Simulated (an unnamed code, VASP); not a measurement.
# One calculation of LaTl3, two programs

```
La Tl
1.0
     4.73414    0.00000    0.00000
     0.00000    4.73414    0.00000
     0.00000    0.00000    4.73414
La Tl
1 3
Direct
  0.00000 0.00000 0.00000
  0.00000 0.50000 0.50000
  0.50000 0.00000 0.50000
  0.50000 0.50000 0.00000
```

Alike in both runs: task electric field gradients; functional PBEsol; k mesh 8 × 8 × 8; occupations fermi-dirac, width 0.05 eV; no spin polarisation.

|  | VASP | unnamed code |
| --- | --- | --- |
| version | VASP 6.6.1 | unnamed code |
| potentials or method | VASP PAW PBE potentials, release 64 (La, Tl_d), cutoff 520 eV | all-electron PAW with datasets made for the crystal, scalar-relativistic |

The unnamed code gave:

```
pressure (GPa)                                       : 2.3
size of Vzz on the site where it differs most (V/Å²) : 261.1
```

Problem. Which values does VASP return?

Solution. Pressure (GPa): 2.1; size of Vzz on the site where it differs most (V/Å²): 269.4.

VASP's potentials were made for PBE, not for PBEsol. The unnamed code ran all-electron here, and VASP with PAW potentials.

Neither program's run includes spin-orbit coupling.

Time and hardware:

|  | VASP | unnamed code |
| --- | --- | --- |
| wall time | not given | 22 s |
| run on | 1 core | 1 thread |
| processor | Intel Xeon 8481C | Arm Neoverse V1 |
| launch command | `mpirun -np 1 vasp_std > vasp.out` | `dft run input.yaml --threads 1 --pin off --max-ram 4096MiB --backend cpu --events-out ev --progress --plain --runs-dir out` |

Each time is that of a single run on a host shared with other jobs, which can slow it. A time includes anything else that the run computed. The unnamed code was a development build. These times show the scale of the cost.
